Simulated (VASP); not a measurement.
Here is a VASP 6.6.1 calculation.

The input INCAR:

```
SYSTEM = LiHF2
PREC = Accurate
ENCUT = 750
EDIFF = 1E-6
ISMEAR = 0
SIGMA = 0.01
LREAL = .FALSE.
LASPH = .TRUE.
NELM = 120
ALGO = Normal
ISIF = 2
LWAVE = .FALSE.
LCHARG = .FALSE.
GGA = PS
NBANDS = 17
GGA_COMPAT = .FALSE.
```

The input KPOINTS:

```
Automatic mesh
0
G
  6 6 6
  0 0 0
```

The input POSCAR:

```
LiHF2
1.0
    4.6837330000      0.0000000000      0.0000000000
    3.7647907467      2.7863426654      0.0000000000
    3.7647907467      1.2416366928      2.4944024880
Li H F
1 1 2
Direct
    0.0000000000      0.0000000000      0.0000000000
    0.5000000000      0.5000000000      0.5000000000
    0.4133020000      0.4133020000      0.4133020000
    0.5866980000      0.5866980000      0.5866980000
```

Potentials or basis: VASP PAW PBE potentials, release 64 (Li_sv, H, F).

Command:

```console
$ cat potpaw_PBE.64/Li_sv/POTCAR potpaw_PBE.64/H/POTCAR potpaw_PBE.64/F/POTCAR > POTCAR
$ mpirun -np 1 vasp_std > vasp.out
```

Task: Estimate the pressure.

Result: 1.9 GPa.

Task: Estimate the band gap on the k mesh.

Result: 8.28 eV (least direct gap 8.48 eV).

Forces on the atoms (eV/Å):
```
Li   0.000  0.000  0.000
H    0.000  0.000  0.000
F   -0.115 -0.038 -0.023
F    0.115  0.038  0.023
```

Caveat: the PAW data sets were made with another functional, which shifts forces and pressure a little. A k mesh can miss the band edges.

Timing: the PBEsol single point behind this (4 atoms in its input) took 46 s (wall time) on one MPI rank of Intel Xeon (Emerald Rapids). The host was shared with other jobs, which can slow a run.
